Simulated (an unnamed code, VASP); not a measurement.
# CsLiCr2Te2S3 in VASP and in the unnamed code

```
CELL_PARAMETERS angstrom
3.42162 -5.18069 0.00784
3.42162 5.18069 0.00784
-2.90411 0.00000 7.43093
ATOMIC_POSITIONS crystal
Cs 0.09374 0.09374 0.00853
Li 0.58875 0.58875 0.55336
Cr 0.05646 0.46755 0.55790
Cr 0.46755 0.05646 0.55790
Te 0.56486 0.87357 0.29035
Te 0.87357 0.56486 0.29035
S 0.81151 0.39697 0.73347
S 0.39697 0.81151 0.73347
S 0.21404 0.21404 0.48371
```

Alike in both runs: functional PBE; k mesh 3 × 3 × 2; occupations fermi-dirac, width 0.05 eV; collinear spin.

|  | VASP | unnamed code |
| --- | --- | --- |
| version | VASP 6.6.1 | unnamed code |
| potentials or method | VASP PAW PBE potentials, release 64 (Cs_sv, Li_sv, Cr_pv, Te, S), cutoff 520 eV | all-electron LAPW, scalar-relativistic |
| task | single point | band structure |

|  | VASP | unnamed code | unnamed code less VASP |
| --- | --- | --- | --- |
| gap on the k mesh at the Fermi level (eV) | none | none | - |
| rms of the force components (eV/Å) | 0.016 | 0.016 | -0.0001 |
| net moment per atom (μB) | 0.45 | 0.45 | 0.000 |
| size of the moment on the site where the two differ most (μB) | 2.27 | 2.22 | -0.051 |

Site moments also hang on the region over which each program counts them. Atom by atom the forces differ by 0.003 eV/Å (rms over components). A gap of «none» marks a metal or a gap that the smearing closes. The unnamed code ran all-electron here, and VASP with PAW potentials.

The k mesh is coarse, so the values compare programs but aren't converged. Spin-orbit coupling is off throughout. Noted on VASP's run: the cutoff is under 1.25 times that of the potentials, so the pressure is a little rough. Noted on the unnamed code's run: the k mesh is thin for a metal, which can move the energy by tens of meV per atom.

How long it took:

- unnamed code: 50 s of wall time on 8 threads of an Intel Xeon 6975P-C (Granite Rapids), started by `dft run input.yaml --threads 8 --pin off --max-ram 24576MiB --backend cpu --events-out ev --progress --plain --runs-dir out`.

Each run was timed once on a host shared with other jobs, which can slow it. A run may also have computed things that aren't shown. The unnamed code was a development build.
